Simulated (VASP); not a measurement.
# CoO (R-3m) in VASP: further runs

CoO is run at these levels: PBE+U; tasks: electric field gradients, single point.

All numbers are computed with VASP 6.6.1; they aren't measurements. Logs are shortened: lines on timing, memory, paths and dates and some standing lists are left out, and cuts for length are marked.

## 1. The cell of the first run

The structure is trigonal, space group R-3m (No. 166). The conventional cell has a = 3.056 Å, b = 3.056 Å, c = 7.408 Å, α = 90.00°, β = 90.00°, γ = 120.00°. Co (site symmetry -3m) has 6 O at 2.15 Å within 2.8 Å. Within 2.8 Å of O (site symmetry -3m) lie 6 Co at 2.15 Å.

## 2. Electric field gradients, PBE+U, collinear spin, antiferromagnetic start

Contents of INCAR:

```
SYSTEM = CoO
  PREC = Accurate
  ENCUT = 520
  EDIFF = 1E-8
  ISMEAR = 0
  SIGMA = 0.05
  LREAL = .False.
  LASPH = .True.
  NELM = 200
  ALGO = Normal
  ISIF = 2
  LWAVE = .False.
  LCHARG = .False.
  ISPIN = 2
  MAGMOM = 2.8 -2.8 0 0
  LORBIT = 11
  LMAXMIX = 4
  LDAU = .True.
  LDAUTYPE = 2
  LDAUL = 2 -1
  LDAUU = 3.3 0
  LDAUJ = 0 0
  LDAUPRINT = 1
  GGA = PE
  LEFG = .True.
  NBANDS = 27
  GGA_COMPAT = .False.
```

Contents of KPOINTS:

```
regular mesh
0
Gamma
  10 10 10
  0 0 0
```

Contents of POSCAR:

```
CoO
1.0
   -2.1310873345     -2.1310873345      4.2920764659
   -4.2920764659     -2.1310873345      2.1310873345
   -2.1310873345     -4.2920764659      2.1310873345
Co O
2 2
Direct
    0.0000000000      0.0000000000      0.0000000000
    0.5000000000      0.5000000000      0.5000000000
    1.2499999996     -0.7500000004     -0.7500000004
    1.7500000004     -0.2499999996     -0.2499999996
```

Potentials or basis: VASP PAW PBE potentials, release 64 (Co, O).

Run with:

```bash
cat potpaw_PBE.64/Co/POTCAR potpaw_PBE.64/O/POTCAR > POTCAR
mpirun -np 1 vasp_std > vasp.out
```

OUTCAR:

```text
SYSTEM = CoO
   PREC = Accurate
   ENCUT = 520
   EDIFF = 1E-8
   ISMEAR = 0
   LREAL = .False.
   LASPH = .True.
   NELM = 200
   ISIF = 2
   ISPIN = 2
   LORBIT = 11
   GGA = PE

 ion  position               nearest neighbor table
   1  0.000  0.000  0.000-   4 2.15   4 2.15   4 2.15   3 2.15   3 2.15   3 2.15   2 3.03   2 3.03
                             2 3.03   2 3.03   2 3.03   2 3.03
   2  0.500  0.500  0.500-   3 2.15   3 2.15   4 2.15   4 2.15   3 2.15   4 2.15   1 3.03   1 3.03
                             1 3.03   1 3.03   1 3.03   1 3.03
   3  0.250  0.250  0.250-   2 2.15   2 2.15   2 2.15   1 2.15   1 2.15   1 2.15
   4  0.750  0.750  0.750-   2 2.15   2 2.15   2 2.15   1 2.15   1 2.15   1 2.15

  LATTYP: Found a trigonal (rhomboedric) cell.
 ALAT       =     5.2445196962
 COS(alpha) =     0.8302171874

  Lattice vectors:

 A1 = (  -2.1310873345,  -2.1310873345,   4.2920764659)
 A2 = (  -4.2920764659,  -2.1310873345,   2.1310873345)
 A3 = (  -2.1310873345,  -4.2920764659,   2.1310873345)

Analysis of symmetry for initial positions (statically):
=====================================================================
 Subroutine PRICEL returns following result:

  LATTYP: Found a trigonal (rhomboedric) cell.
 ALAT       =     3.0349932000
 COS(alpha) =     0.4930212917
[... 12 lines left out ...]
 Subroutine GETGRP returns: Found 12 space group operations
 (whereof 12 operations were pure point group operations)
 out of a pool of 12 trial point group operations.

The static configuration has the point symmetry D_3d.

Analysis of symmetry for dynamics (positions and initial velocities):
=====================================================================
 Subroutine PRICEL returns following result:

  LATTYP: Found a trigonal (rhomboedric) cell.
 ALAT       =     3.0349932000
 COS(alpha) =     0.4930212917
[... 12 lines left out ...]
 Subroutine GETGRP returns: Found 12 space group operations
 (whereof 12 operations were pure point group operations)
 out of a pool of 12 trial point group operations.

The dynamic configuration has the point symmetry D_3d.

Analysis of structural, dynamic, and magnetic symmetry:
=====================================================================
 Subroutine PRICEL returns following result:

  LATTYP: Found a trigonal (rhomboedric) cell.
 ALAT       =     3.0349932000
 COS(alpha) =     0.4930212917
[... 12 lines left out ...]
 Subroutine GETGRP returns: Found 12 space group operations
 (whereof 12 operations were pure point group operations)
 out of a pool of 12 trial point group operations.

The overall configuration has the point symmetry D_3d.

 Subroutine INISYM returns: Found 12 space group operations
 (whereof 12 operations are pure point group operations),
 and found     2 'primitive' translations

----------------------------------------------------------------------------------------

                                     Primitive cell

  volume of cell :      19.9736

  direct lattice vectors                    reciprocal lattice vectors
    -2.146038233  0.014950898  2.146038233    -0.232184312  0.230566743  0.232184312
    -2.146038233 -2.146038233 -0.014950898    -0.232184312 -0.232184312 -0.230566743
     0.014950898 -2.146038233  2.146038233     0.230566743 -0.232184312  0.232184312

  length of vectors
     3.034993200  3.034993200  3.034993200     0.401223295  0.401223295  0.401223295

  position of ions in fractional coordinates (direct lattice)
     0.000000000  0.000000000  0.000000000
     0.499999999  0.499999999  0.499999999

[... 168 lines left out ...]
  0.0005  0.9671 -0.0001 -0.0005  0.0002
 -0.0003 -0.0001  0.9997 -0.0001 -0.0000
  0.0005 -0.0005 -0.0001  0.9671 -0.0002
  0.0000  0.0002 -0.0000 -0.0002  0.9997

 occupancies and eigenvectors

  o =  0.1478  v = -0.0049  0.0549  0.0734 -0.0598  0.9940  0.0000  0.0000  0.0000  0.0000  0.0000      0.0000  0.0000  0.0000  0.0000  0.0000  0.0000  0.0000  0.0000  0.0000  0.0000
  o =  0.1478  v = -0.0662 -0.0373  0.9940 -0.0289 -0.0734  0.0000  0.0000  0.0000  0.0000  0.0000      0.0000  0.0000  0.0000  0.0000  0.0000  0.0000  0.0000  0.0000  0.0000  0.0000
  o =  0.4976  v = -0.4565 -0.8117 -0.0456  0.3552  0.0673  0.0000  0.0000  0.0000  0.0000  0.0000      0.0000  0.0000  0.0000  0.0000  0.0000  0.0000  0.0000  0.0000  0.0000  0.0000
  o =  0.4976  v =  0.6737 -0.0585  0.0673  0.7322  0.0456  0.0000  0.0000  0.0000  0.0000  0.0000      0.0000  0.0000  0.0000  0.0000  0.0000  0.0000  0.0000  0.0000  0.0000  0.0000
  o =  0.9519  v =  0.5774 -0.5774 -0.0000 -0.5774 -0.0000  0.0000  0.0000  0.0000  0.0000  0.0000      0.0000  0.0000  0.0000  0.0000  0.0000  0.0000  0.0000  0.0000  0.0000  0.0000
  o =  0.9661  v =  0.0000  0.0000  0.0000  0.0000  0.0000 -0.5774  0.5774  0.0000  0.5774  0.0000      0.0000  0.0000  0.0000  0.0000  0.0000  0.0000  0.0000  0.0000  0.0000  0.0000
  o =  0.9676  v =  0.0000  0.0000  0.0000  0.0000  0.0000  0.0582 -0.6762  0.0008  0.7344  0.0109      0.0000  0.0000  0.0000  0.0000  0.0000  0.0000  0.0000  0.0000  0.0000  0.0000
  o =  0.9676  v =  0.0000  0.0000  0.0000  0.0000  0.0000  0.8144  0.4576  0.0109  0.3568 -0.0008      0.0000  0.0000  0.0000  0.0000  0.0000  0.0000  0.0000  0.0000  0.0000  0.0000
  o =  0.9997  v =  0.0000  0.0000  0.0000  0.0000  0.0000 -0.0089 -0.0037  0.9955 -0.0052  0.0944      0.0000  0.0000  0.0000  0.0000  0.0000  0.0000  0.0000  0.0000  0.0000  0.0000
  o =  0.9997  v =  0.0000  0.0000  0.0000  0.0000  0.0000  0.0008  0.0081 -0.0944 -0.0073  0.9955      0.0000  0.0000  0.0000  0.0000  0.0000  0.0000  0.0000  0.0000  0.0000  0.0000

 number of electron      29.9999993 magnetization      -0.0000000

 Free energy of the ion-electron system (eV)
  ---------------------------------------------------
  ext. energy  EPLUGINS =         0.00000000
  ---------------------------------------------------
  free energy    TOTEN  =       -22.83801396 eV

  energy without entropy =      -22.82642820  energy(sigma->0) =      -22.83222108

 E-fermi :   7.1941     XC(G=0): -12.1954

 val. band max:        7.1917142061   @ k =  -0.2000   0.2000   0.0000
 cond. band min:       7.1962848418   @ k =  -0.4000   0.4000   0.0000
 fundamental gap:      0.0045706357
 Fermi energy:         7.1940692943

 spin component 1

 k-point     1 :       0.0000    0.0000    0.0000
  band No.  band energies     occupation
      1     -12.0760      1.00000
      2     -10.8637      1.00000
      3      -0.2504      1.00000
      4       1.2160      1.00000
      5       1.2160      1.00000
      6       2.9132      1.00000
[... 1433 lines left out ...]
     26      22.0375      0.00000
     27      24.7413      0.00000

 [... further k-points ...]
[... 5 lines left out ...]
  --------------------------------------------------------------------------------------
  -------------------------------------------------------------------------------------
  Total       -1.6653447     -1.6653447     -1.6653447      0.6940282     -0.6940282     -0.6940282
  in kB      -66.7924773    -66.7924773    -66.7924773     27.8355959    -27.8355959    -27.8355959
  external PRESSURE =     -66.7924773 kB  Pullay stress =       0.0000000 kB

 VOLUME and BASIS-vectors are now :
 -----------------------------------------------------------------------------
  energy-cutoff  :      520.00
  volume of cell :       39.95
      direct lattice vectors                 reciprocal lattice vectors
    -2.131087335 -2.131087335  4.292076466     0.115283372  0.115283372  0.347467683
    -4.292076466 -2.131087335  2.131087335    -0.347467683  0.115283372 -0.115283372
    -2.131087335 -4.292076466  2.131087335     0.115283372 -0.347467683 -0.115283372

 POSITION                                       TOTAL-FORCE (eV/Angst)
 -----------------------------------------------------------------------------------
      0.00000      0.00000      0.00000        -0.000000      0.000000     -0.000000
     -4.27713     -4.27713      4.27713        -0.000000      0.000000     -0.000000
     -2.13856     -2.13856      2.13856        -0.000000     -0.000000     -0.000000
     -6.41569     -6.41569      6.41569         0.000000      0.000000      0.000000
 -----------------------------------------------------------------------------------
    total drift:                               -0.000000     -0.000000      0.000000

  FREE ENERGIE OF THE ION-ELECTRON SYSTEM (eV)
  ---------------------------------------------------
  free  energy   TOTEN  =       -22.8380139553 eV

  energy  without entropy=      -22.8264282038  energy(sigma->0) =      -22.83222108

 Electric field gradients (V/A^2)
---------------------------------------------------------------------
 ion       V_xx      V_yy      V_zz      V_xy      V_xz      V_yz
---------------------------------------------------------------------
   1      -0.000    -0.000    -0.000   -57.208    57.208    57.208
   2       0.000    -0.000     0.000   -57.208    57.208    57.208
   3       0.000    -0.000    -0.000    -3.896     3.896     3.896
   4       0.000    -0.000     0.000    -3.896     3.896     3.896
---------------------------------------------------------------------

 Electric field gradients after diagonalization (V/A^2)
 (convention: |V_zz| > |V_xx| > |V_yy|)
----------------------------------------------------------------------
 ion       V_xx      V_yy      V_zz     asymmetry (V_yy - V_xx)/ V_zz
----------------------------------------------------------------------
   1      57.208    57.208  -114.415       0.000
   2      57.208    57.208  -114.415       0.000
   3       3.896     3.896    -7.791       0.000
   4       3.896     3.896    -7.791       0.000
----------------------------------------------------------------------

           NMR quadrupolar parameters

 Cq : quadrupolar parameter    Cq=e*Q*V_zz/h
 eta: asymmetry parameters     (V_yy - V_xx)/ V_zz
 Q  : nuclear electric quadrupole moment in mb (millibarn)
----------------------------------------------------------------------
 ion       Cq(MHz)       eta       Q (mb)
----------------------------------------------------------------------
   1      -0.277       0.000       1.000
   2      -0.277       0.000       1.000
   3      -0.019       0.000       1.000
   4      -0.019       0.000       1.000
----------------------------------------------------------------------

 total charge

# of ion       s       p       d       tot
------------------------------------------
    1        0.292   0.340   7.121   7.752
    2        0.292   0.340   7.121   7.752
    3        1.555   3.426   0.000   4.981
    4        1.555   3.426   0.000   4.981
--------------------------------------------------
tot          3.693   7.533  14.241  25.467

 magnetization (x)

# of ion       s       p       d       tot
------------------------------------------
    1        0.004   0.001   2.657   2.662
    2       -0.004  -0.001  -2.657  -2.662
    3        0.000   0.000   0.000   0.000
    4        0.000   0.000   0.000   0.000
--------------------------------------------------
tot          0.000   0.000   0.000   0.000
```

Wall time 20 min (1 thread of Intel Xeon 8259CL, shared host); peak memory 0.41 GiB.

Results:

```
Free energy                                           : -22.8380 eV
Pressure                                              : -6.7 GPa
Band gap on the k mesh                                : zero (filled and empty bands overlap)
Net moment                                            : 0.00 μB per cell
Site moments                                          : Co +2.66, -2.66; O +0.00 μB
Largest electric field gradient by atom               : Co -114.4; O -7.8 V/Å²
Valence electrons inside the program's atomic spheres : Co 7.75; O 4.98
```

Electric field gradients, principal values (V/Å²):
| atom | least | middle | greatest (by size) |
| --- | --- | --- | --- |
| 1 Co | 57.208 | 57.208 | -114.415 |
| 2 Co | 57.208 | 57.208 | -114.415 |
| 3 O | 3.896 | 3.896 | -7.791 |
| 4 O | 3.896 | 3.896 | -7.791 |

Eigenvalues of the final occupation matrices:
| site | spin | trace | eigenvalues |
| --- | --- | --- | --- |
| site 1 d | 1 | 4.90 | 0.97 0.97 0.97 1.00 1.00 |
| site 1 d | 2 | 2.24 | 0.15 0.15 0.50 0.50 0.95 |
| site 2 d | 1 | 2.24 | 0.15 0.15 0.50 0.50 0.95 |
| site 2 d | 2 | 4.90 | 0.97 0.97 0.97 1.00 1.00 |

Caveat: the cell stands under tension; without QUAD_EFG the Cq values of the log hold for a quadrupole moment of 1 mb, not for the nuclei.

## 3. Single point, PBE+U, collinear spin, antiferromagnetic start (10.19 Å³/atom)

This run uses another cell than the first one, of 10.19 Å³/atom.

Contents of INCAR:

```
  PREC = Accurate
  ENCUT = 700
  EDIFF = 1E-6
  ISMEAR = 0
  SIGMA = 0.05
  LREAL = False
  LASPH = True
  NELM = 200
  ALGO = Normal
  ISIF = 2
  LWAVE = False
  LCHARG = True
  ISPIN = 2
  MAGMOM = 2.81 -2.81 0 0
  LORBIT = 11
  LMAXMIX = 4
  LDAU = True
  LDAUTYPE = 2
  LDAUL = 2 -1
  LDAUU = 3.3 0
  LDAUJ = 0 0
  LDAUPRINT = 1
  GGA = PE
  LELF = True
  LVHAR = True
  NBANDS = 35
  GGA_COMPAT = False
```

Contents of KPOINTS:

```
regular mesh
0
Gamma
  10 10 10
```

Contents of POSCAR:

```
CoO
1.0
   -2.1452009070     -2.1452009070      4.3205016417
   -4.3205016417     -2.1452009070      2.1452009070
   -2.1452009070     -4.3205016417      2.1452009070
Co O
2 2
Direct
    0.0000000000      0.0000000000      0.0000000000
    0.5000000000      0.5000000000      0.5000000000
    1.2499999996     -0.7500000004     -0.7500000004
    1.7500000004     -0.2499999996     -0.2499999996
```

Potentials or basis: VASP PAW PBE potentials, release 64 (Co_sv, O).

Run with:

```bash
cat potpaw_PBE.64/Co_sv/POTCAR potpaw_PBE.64/O/POTCAR > POTCAR
mpirun -np 1 vasp_std > vasp.out
```

It took 27 min on 1 thread of Intel Xeon Platinum 8375C at 2.90GHz (Ice Lake), shared host; peak memory 0.64 GiB.

Results (log left out):

* Free energy: -22.3196 eV
* Pressure: -8.9 GPa
* Band gap on the k mesh: zero (filled and empty bands overlap)
* Net moment: 0.00 μB per cell
* Site moments: Co +2.64, -2.64; O +0.00 μB
* Valence electrons inside the program's atomic spheres: Co 14.86; O 4.98

Stress tensor (GPa, compression positive):
```
-8.86  2.81 -2.81
 2.81 -8.86 -2.81
-2.81 -2.81 -8.86
```

Levels at points of the mesh, in eV from the Fermi level:
Spin up:
```csv
k point,band 19,band 20,band 21,band 22,band 23,band 24,band 25,band 26,band 27,band 28
"(0.00, 0.00, 0.00)",-2.42,-2.31,-2.31,-1.31,-0.13,-0.13,1.05,2.80,2.80,5.14
"(0.50, 0.00, 0.00)",-2.93,-2.02,-1.64,-1.56,-0.07,0.18,2.63,2.77,6.83,7.20
"(0.50, 0.50, 0.00)",-3.03,-2.18,-1.93,-1.21,-0.07,0.19,3.02,3.05,5.12,5.94
"(0.50, 0.50, 0.50)",-2.78,-1.51,-1.27,-1.27,-0.20,-0.20,2.58,2.58,3.70,3.91
```
Spin down:
| k point | band 20 | band 21 | band 22 | band 23 | band 24 | band 25 | band 26 | band 27 |
| --- | --- | --- | --- | --- | --- | --- | --- | --- |
| (0.00, 0.00, 0.00) | -2.31 | -2.31 | -1.31 | -0.13 | -0.13 | 1.05 | 2.80 | 2.80 |
| (0.50, 0.00, 0.00) | -2.02 | -1.64 | -1.56 | -0.07 | 0.18 | 2.63 | 2.77 | 6.83 |
| (0.50, 0.50, 0.00) | -2.18 | -1.93 | -1.21 | -0.07 | 0.19 | 3.02 | 3.05 | 5.12 |
| (0.50, 0.50, 0.50) | -1.51 | -1.27 | -1.27 | -0.20 | -0.20 | 2.58 | 2.58 | 3.70 |

Eigenvalues of the final occupation matrices:
| site | spin | trace | eigenvalues |
| --- | --- | --- | --- |
| site 1 d | 1 | 4.66 | 0.92 0.93 0.93 0.95 0.95 |
| site 1 d | 2 | 2.03 | 0.11 0.11 0.46 0.46 0.90 |
| site 2 d | 1 | 2.03 | 0.11 0.11 0.46 0.46 0.90 |
| site 2 d | 2 | 4.66 | 0.92 0.93 0.93 0.95 0.95 |

Caveat: the cell stands under tension.
